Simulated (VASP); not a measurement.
# F (Cmce) in VASP: further runs

Runs on F. Level: PBEsol. Tasks: single point, relaxation of cell and atoms.

All numbers are computed with VASP 6.6.1; they aren't measurements. Logs are shortened: lines on timing, memory, paths and dates and some standing lists are left out, and cuts for length are marked.

### 1 The cell of the first run

Symmetry: Cmce, No. 64, orthorhombic system. Conventional cell: a = 6.571 Å, b = 3.660 Å, c = 6.690 Å, α = 90.00°, β = 90.00°, γ = 90.00°. F (site symmetry m) has 1 F at 1.40 Å within 1.9 Å.

### 2 Single point, PBEsol

INCAR reads:

```
PREC = Accurate
ENCUT = 520
EDIFF = 1E-7
ISMEAR = 0
SIGMA = 0.02
LREAL = F
LASPH = T
NELM = 80
ALGO = Normal
ISIF = 2
LWAVE = F
LCHARG = F
GGA = PS
NBANDS = 22
```

KPOINTS reads:

```
regular mesh
0
Gamma
  8 8 4
```

POSCAR reads:

```
F
1.0
    3.2855604554     -1.8302391851      0.0000000000
    3.2855604554      1.8302391851      0.0000000000
    0.0000000000      0.0000000000      6.6896196830
F
4
Direct
    0.9145993652      0.0854006348      0.0937832164
    0.5854006348      0.4145993652      0.5937832164
    0.4145993652      0.5854006348      0.4062167836
    0.0854006348      0.9145993652      0.9062167836
```

Potentials or basis: VASP PAW PBE potentials, release 64 (F).

Command:

```
cat potpaw_PBE.64/F/POTCAR > POTCAR
mpirun -np 1 vasp_std > vasp.out
```

OUTCAR:

```text
PREC = Accurate
   ENCUT = 520
   EDIFF = 1E-7
   ISMEAR = 0
   LREAL = F
   LASPH = T
   NELM = 80
   ISIF = 2
   GGA = PS

 ion  position               nearest neighbor table
   1  0.915  0.085  0.094-   4 1.40
   2  0.585  0.415  0.594-   3 1.40
   3  0.415  0.585  0.406-   2 1.40
   4  0.085  0.915  0.906-   1 1.40

  LATTYP: Found a base centered orthorhombic cell.
 ALAT       =     3.6604783702
 B/A-ratio  =     1.7951535964
 C/A-ratio  =     1.8275260790

  Lattice vectors:

 A1 = (  -3.2855604554,  -1.8302391851,   0.0000000000)
 A2 = (   3.2855604554,  -1.8302391851,   0.0000000000)
 A3 = (   0.0000000000,   0.0000000000,   6.6896196830)

Analysis of symmetry for initial positions (statically):
=====================================================================
 Subroutine PRICEL returns:
 Original cell was already a primitive cell.

 Routine SETGRP: Setting up the symmetry group for a
 base centered orthorhombic supercell.

 Subroutine GETGRP returns: Found  8 space group operations
 (whereof  4 operations were pure point group operations)
 out of a pool of  8 trial point group operations.

The static configuration has the point symmetry C_2h.
 The point group associated with its full space group is D_2h.

Analysis of symmetry for dynamics (positions and initial velocities):
=====================================================================
 Subroutine PRICEL returns:
 Original cell was already a primitive cell.

 Routine SETGRP: Setting up the symmetry group for a
 base centered orthorhombic supercell.

 Subroutine GETGRP returns: Found  8 space group operations
 (whereof  4 operations were pure point group operations)
 out of a pool of  8 trial point group operations.

The dynamic configuration has the point symmetry C_2h.
 The point group associated with its full space group is D_2h.

 Subroutine INISYM returns: Found  8 space group operations
 (whereof  4 operations are pure point group operations),
 and found     1 'primitive' translations

----------------------------------------------------------------------------------------

                                     Primitive cell

  volume of cell :      80.4542

  direct lattice vectors                    reciprocal lattice vectors
     3.285560455 -1.830239185  0.000000000     0.152181038 -0.273188337  0.000000000
     3.285560455  1.830239185  0.000000000     0.152181038  0.273188337  0.000000000
     0.000000000  0.000000000  6.689619683     0.000000000  0.000000000  0.149485329

  length of vectors
     3.760941768  3.760941768  6.689619683     0.312715423  0.312715423  0.149485329

  position of ions in fractional coordinates (direct lattice)
     0.914599365  0.085400635  0.093783216
     0.585400635  0.414599365  0.593783216
     0.414599365  0.585400635  0.406216784
     0.085400635  0.914599365  0.906216784

  ion indices of the primitive-cell ions
   primitive index   ion index
                 1           1
                 2           2
                 3           3
                 4           4

----------------------------------------------------------------------------------------

 KPOINTS: regular mesh

Automatic generation of k-mesh.
 Grid dimensions read from file:
 generate k-points for:    8    8    4

 Generating k-lattice:

  Cartesian coordinates                     Fractional coordinates (reciprocal lattice)
     0.019022630 -0.034148542  0.000000000     0.125000000  0.000000000  0.000000000
     0.019022630  0.034148542  0.000000000     0.000000000  0.125000000  0.000000000
     0.000000000  0.000000000  0.037371332     0.000000000  0.000000000  0.250000000

  Length of vectors
     0.039089428  0.039089428  0.037371332

  Shift w.r.t. Gamma in fractional coordinates (k-lattice)
     0.000000000  0.000000000  0.000000000

 Subroutine IBZKPT returns following result:
 ===========================================

 Found     63 irreducible k-points:

 Following reciprocal coordinates:
            Coordinates               Weight
  0.000000  0.000000  0.000000      1.000000
  0.125000  0.000000  0.000000      4.000000
  0.250000  0.000000  0.000000      4.000000
  0.375000  0.000000  0.000000      4.000000
  0.500000  0.000000  0.000000      2.000000
  0.125000  0.125000  0.000000      2.000000
[... 16 lines left out ...]
  0.125000  0.000000  0.250000      8.000000
  0.250000  0.000000  0.250000      8.000000
 [... further k-points ...]
   k-points           NKPTS =     63   k-points in BZ     NKDIM =     63   number of bands    NBANDS=     22
   number of dos      NEDOS =    301   number of ions     NIONS =      4
   total plane-waves  NPLWV =  39200
   dimension x,y,z NGX =    28 NGY =   28 NGZ =   50
   dimension x,y,z NGXF=    56 NGYF=   56 NGZF=  100
   ions per type =               4
   NGX,Y,Z   is equivalent  to a cutoff of  12.38, 12.38, 12.43 a.u.
   NGXF,Y,Z  is equivalent  to a cutoff of  24.75, 24.75, 24.85 a.u.
 SYSTEM =  unknown system
   PREC   = accura    normal or accurate (medium, high low for compatibility)
   ISTART =      0    job   : 0-new  1-cont  2-samecut
   ICHARG =      2    charge: 1-file 2-atom 10-const
   ISPIN  =      1    spin polarized calculation?
   LNONCOLLINEAR =      F non collinear calculations
   LSORBIT =      F    spin-orbit coupling
   LASPH  =      T    aspherical Exc in radial PAW
   ENCUT  =  520.0 eV  38.22 Ry    6.18 a.u.   6.99  6.99 12.44*2*pi/ulx,y,z
   NELM   =     80;   NELMIN=  2; NELMDL= -5     # of ELM steps
   EDIFF  = 0.1E-06   stopping-criterion for ELM
   LREAL  =      F    real-space projection
   EDIFFG = 0.1E-05   stopping-criterion for IOM
   NSW    =      0    number of steps for IOM
   IBRION =     -1    ionic relax: 0-MD 1-quasi-New 2-CG
   NFREE  =      0    steps in history (QN), initial steepest desc. (CG)
   ISIF   =      2    stress and relaxation
   ISYM   =      2    0-nonsym 1-usesym 2-fastsym
   POTIM  = 0.5000    time-step for ionic-motion
   TEBEG  =    0.0;   TEEND  =   0.0 temperature during run
   PSTRESS=    0.0 pullay stress
   NELECT =      28.0000    total number of electrons
   NUPDOWN=      -1.0000    fix difference up-down
   EMIN   =  10.00;   EMAX   =-10.00  energy-range for DOS
   EFERMI =   0.00;   METHOD = LEGACY
   ISMEAR =     0;   SIGMA  =   0.02  broadening in eV -4-tet -1-fermi 0-gaus
   EFERMI_NEDOS =   21; number of points for ismear=-14 and -15
   IALGO  =     38    algorithm
   IMIX   =      4    mixing-type and parameters
     AMIX     =   0.40;   BMIX     =  1.00
     AMIX_MAG =   1.60;   BMIX_MAG =  1.00
  volume/ion in A,a.u.               =      20.11       135.73
  Fermi-wavevector in a.u.,A,eV,Ry     =   1.151537  2.176090 18.041838  1.326038
  Thomas-Fermi vector in A             =   2.288194
   LORBIT       =      0    0 simple, 1 ext, 2 COOP (PROOUT), +10 PAW based schemes
   GGA     = PS    functional components
   LHFCALC =     F    Hartree Fock is set to
   AEXX    =    0.0000 exact exchange contribution
   IVDW    =     0    specifies the selected vdW correction
   LEPSILON=     F    determine dielectric tensor
   LRPA    =     F    only Hartree local field effects (RPA)
 non-spin polarized calculation
 Gauss-broadening in eV      SIGMA  =   0.02
  energy-cutoff  :      520.00
  volume of cell :       80.45
 maximum number of plane-waves:      2189
   NGX = 13   NGY = 13   NGZ = 25

 number of electron      28.0000025 magnetization

 Free energy of the ion-electron system (eV)
  ---------------------------------------------------
  ext. energy  EPLUGINS =         0.00000000
  ---------------------------------------------------
  free energy    TOTEN  =        -7.80064264 eV

  energy without entropy =       -7.80064264  energy(sigma->0) =       -7.80064264

 E-fermi :  -5.9036     XC(G=0):  -6.5486

 val. band max:       -6.0310801548   @ k =   0.0000   0.0000   0.0000
 cond. band min:      -2.8650121716   @ k =   0.0000   0.0000   0.0000
 fundamental gap:      3.1660679832
 Fermi energy:        -5.9036464871

 k-point     1 :       0.0000    0.0000    0.0000
  band No.  band energies     occupation
      1     -31.0062      2.00000
      2     -30.9147      2.00000
      3     -24.4370      2.00000
      4     -24.1703      2.00000
      5     -12.5951      2.00000
      6     -12.0421      2.00000
[... 14 lines left out ...]
     21      13.2474      0.00000
     22      13.5018      0.00000

 k-point     2 :       0.1250    0.0000    0.0000
  band No.  band energies     occupation
      1     -30.9989      2.00000
      2     -30.9140      2.00000
      3     -24.4276      2.00000
      4     -24.1813      2.00000
      5     -12.5797      2.00000
      6     -12.0646      2.00000
[... 14 lines left out ...]
     21      12.6996      0.00000
     22      12.9595      0.00000

 k-point     3 :       0.2500    0.0000    0.0000
  band No.  band energies     occupation
      1     -30.9795      2.00000
      2     -30.9145      2.00000
      3     -24.4007      2.00000
      4     -24.2126      2.00000
      5     -12.5324      2.00000
      6     -12.1302      2.00000
[... 14 lines left out ...]
     21      11.3997      0.00000
     22      11.9679      0.00000
[... 476 lines left out ...]
 k-point    23 :       0.1250    0.0000    0.2500
  band No.  band energies     occupation
      1     -30.9867      2.00000
      2     -30.9268      2.00000
      3     -24.3918      2.00000
      4     -24.2177      2.00000
      5     -12.5084      2.00000
      6     -12.1448      2.00000
[... 14 lines left out ...]
     21      11.8101      0.00000
     22      12.6108      0.00000

 k-point    24 :       0.2500    0.0000    0.2500
  band No.  band energies     occupation
      1     -30.9701      2.00000
      2     -30.9241      2.00000
      3     -24.3733      2.00000
      4     -24.2405      2.00000
      5     -12.4721      2.00000
      6     -12.1866      2.00000
[... 14 lines left out ...]
     21      10.8019      0.00000
     22      11.8147      0.00000

 [... further k-points ...]

------------------------ aborting loop because EDIFF is reached ----------------------------------------

  FORCE on cell =-STRESS in cart. coord.  units (eV):
  Direction    XX          YY          ZZ          XY          YZ          ZX
  --------------------------------------------------------------------------------------
  -------------------------------------------------------------------------------------
  Total       -0.2757055     -0.0275736      0.7452802      0.0000000     -0.0000000      0.0000000
  in kB       -5.4904419     -0.5491046     14.8416245      0.0000000     -0.0000000      0.0000000
  external PRESSURE =       2.9340260 kB  Pullay stress =       0.0000000 kB

 VOLUME and BASIS-vectors are now :
 -----------------------------------------------------------------------------
  energy-cutoff  :      520.00
  volume of cell :       80.45
      direct lattice vectors                 reciprocal lattice vectors
     3.285560455 -1.830239185  0.000000000     0.152181038 -0.273188337  0.000000000
     3.285560455  1.830239185  0.000000000     0.152181038  0.273188337  0.000000000
     0.000000000  0.000000000  6.689619683     0.000000000  0.000000000  0.149485329

 POSITION                                       TOTAL-FORCE (eV/Angst)
 -----------------------------------------------------------------------------------
      3.28556     -1.51763      0.62737         0.000000      0.192375      0.388389
      3.28556     -0.31261      3.97218         0.000000     -0.192375      0.388389
      3.28556      0.31261      2.71744         0.000000      0.192375     -0.388389
      3.28556      1.51763      6.06225         0.000000     -0.192375     -0.388389
 -----------------------------------------------------------------------------------
    total drift:                                0.000000     -0.000000     -0.000000

  FREE ENERGIE OF THE ION-ELECTRON SYSTEM (eV)
  ---------------------------------------------------
  free  energy   TOTEN  =        -7.8006426397 eV

  energy  without entropy=       -7.8006426397  energy(sigma->0) =       -7.80064264
```

It took 76 s on 1 thread of Intel Xeon Platinum 8488C (Sapphire Rapids), shared host; peak memory 0.22 GiB.

What came out:

| Item | Value |
| --- | --- |
| Free energy | -7.8006 eV |
| Pressure | 0.3 GPa |
| Largest force | 0.433 eV/Å |
| Band gap on the k mesh | 3.17 eV |

Forces in eV/Å, atoms in the order of the input:
```
F    0.000  0.192  0.388
F    0.000 -0.192  0.388
F    0.000  0.192 -0.388
F    0.000 -0.192 -0.388
```

Levels at points of the mesh, in eV from the valence-band top:
```
           k point  band 11  band 12  band 13  band 14  band 15  band 16  band 17  band 18
(0.00, 0.00, 0.00)    -0.35    -0.14    -0.04     0.00     3.17     3.81     8.60    11.37
(0.50, 0.00, 0.00)    -0.19    -0.19    -0.11    -0.11     3.55     3.55    12.27    12.27
(0.50, 0.50, 0.00)    -0.37    -0.37    -0.04    -0.01     3.28     3.79    11.56    13.17
(0.00, 0.00, 0.50)    -0.21    -0.21    -0.07    -0.07     3.46     3.46     9.52     9.52
(0.50, 0.00, 0.50)    -0.16    -0.16    -0.07    -0.07     3.53     3.53    12.87    12.87
(0.50, 0.50, 0.50)    -0.22    -0.22    -0.18    -0.18     3.52     3.52    12.21    12.21
```

Caveat: this functional lacks dispersion, which holds the molecules together, so the pressure and a relaxed volume are unreliable; the PAW data sets were made with another functional, which shifts forces and pressure a little. A k mesh can miss the band edges.

### 3 Relaxation of cell and atoms, PBEsol

INCAR reads:

```
SYSTEM = F
PREC = Accurate
ENCUT = 600
EDIFF = 1E-7
ISMEAR = 0
SIGMA = 0.02
LREAL = .FALSE.
LASPH = .TRUE.
NELM = 80
ALGO = Normal
ISIF = 3
LWAVE = .FALSE.
LCHARG = .FALSE.
GGA = PS
IBRION = 2
NSW = 100
EDIFFG = -0.01
```

KPOINTS reads:

```
Automatic mesh
0
G
  8 8 4
  0 0 0
```

POSCAR is that of step 2.

Potentials or basis: VASP PAW PBE potentials, release 64 (F).

Command:

```
cat potpaw_PBE.64/F/POTCAR > POTCAR
mpirun -np 1 vasp_std > vasp.out
```

It took 37 min on 1 thread of Intel Xeon Platinum 8488C (Sapphire Rapids), shared host; peak memory 0.24 GiB.

Results (log left out):

```yaml
Free_energy: -7.8579 eV
Relaxed_volume: 15.36 Å³/atom
Relaxed_cell: a = 3.314 Å, b = 3.314 Å, c = 6.403 Å, α = 90.00°, β = 90.00°, γ = 60.89°
Space_group_after_relaxing_to_0.1_Å: Cmce (No. 64)
Energy_gained_by_relaxing: 11.9 meV/atom
Ionic_steps: 66
Pressure_after_relaxing: 0.0 GPa
Largest_force_after_relaxing: 0.010 eV/Å
Band_gap_on_the_k_mesh: 2.81 eV
```

Forces on the atoms (eV/Å):
```
F    0.000  0.001 -0.010
F    0.000 -0.001 -0.010
F    0.000  0.001  0.010
F    0.000 -0.001  0.010
```

Stress tensor (GPa, compression positive):
```
-0.09  0.00  0.00
 0.00  0.04  0.00
 0.00  0.00  0.09
```

Step by step:
```tsv
step	energy change (eV)	largest force (eV/Å)	pressure (GPa)	volume (Å³)
1	0.0000	0.4135	0.34	80.45
3	-0.0042	0.0103	-0.43	80.56
5	-0.0056	0.0189	-0.42	80.06
7	-0.0178	0.0431	-0.35	75.69
9	-0.0207	0.4137	1.84	59.80
11	-0.0342	0.2914	0.70	65.31
13	-0.0358	0.1780	0.48	64.70
15	-0.0366	0.0459	0.21	63.89
17	-0.0371	0.0348	0.13	64.16
19	-0.0380	0.0728	-0.21	65.41
21	-0.0385	0.0434	0.00	65.77
23	-0.0395	0.0361	-0.28	66.55
25	-0.0398	0.0403	-0.14	66.80
27	-0.0402	0.0294	-0.19	66.86
29	-0.0411	0.0761	-0.14	66.78
31	-0.0414	0.0839	-0.12	66.65
33	-0.0426	0.0429	-0.22	65.69
35	-0.0432	0.0792	-0.49	65.46
37	-0.0435	0.0667	-0.45	65.34
39	-0.0449	0.0113	-0.27	64.79
41	-0.0457	0.0958	0.09	63.86
43	-0.0461	0.0106	-0.06	63.31
45	-0.0461	0.0104	-0.07	63.40
47	-0.0463	0.0048	-0.13	63.50
49	-0.0463	0.1024	0.11	63.50
51	-0.0464	0.0468	-0.01	63.50
53	-0.0466	0.0272	-0.08	63.50
55	-0.0466	0.0133	-0.13	63.50
57	-0.0467	0.0057	-0.15	63.41
59	-0.0470	0.0405	-0.22	63.05
61	-0.0471	0.0947	-0.32	62.55
63	-0.0472	0.0866	-0.29	62.44
65	-0.0475	0.0534	-0.16	62.01
66	-0.0475	0.0097	0.01	61.44
```

Final structure:
```
F
1.0
     2.85699   -1.67931    0.00000
     2.85699    1.67931    0.00000
     0.00000    0.00000    6.40277
F
4
Direct
  0.90587 0.09413 0.09895
  0.59413 0.40587 0.59895
  0.40587 0.59413 0.40105
  0.09413 0.90587 0.90105
```

Levels at points of the mesh, in eV from the valence-band top:
| k point | band 12 | band 13 | band 14 | band 15 | band 16 | band 17 |
| --- | --- | --- | --- | --- | --- | --- |
| (0.00, 0.00, 0.00) | -0.16 | -0.10 | 0.00 | 2.81 | 3.68 | 9.29 |
| (0.50, 0.00, 0.00) | -0.38 | -0.16 | -0.16 | 3.35 | 3.35 | 13.62 |
| (0.50, 0.50, 0.00) | -0.60 | -0.10 | -0.05 | 2.98 | 3.63 | 13.22 |
| (0.00, 0.00, 0.50) | -0.35 | -0.08 | -0.08 | 3.22 | 3.22 | 10.26 |
| (0.50, 0.00, 0.50) | -0.30 | -0.10 | -0.10 | 3.30 | 3.30 | 14.06 |
| (0.50, 0.50, 0.50) | -0.38 | -0.36 | -0.36 | 3.30 | 3.30 | 13.81 |

Caveat: the volume moved by over 15 % at a fixed basis, so the end points are rough; this functional lacks dispersion, which holds the molecules together, so the pressure and a relaxed volume are unreliable; the PAW data sets were made with another functional, which shifts forces and pressure a little.
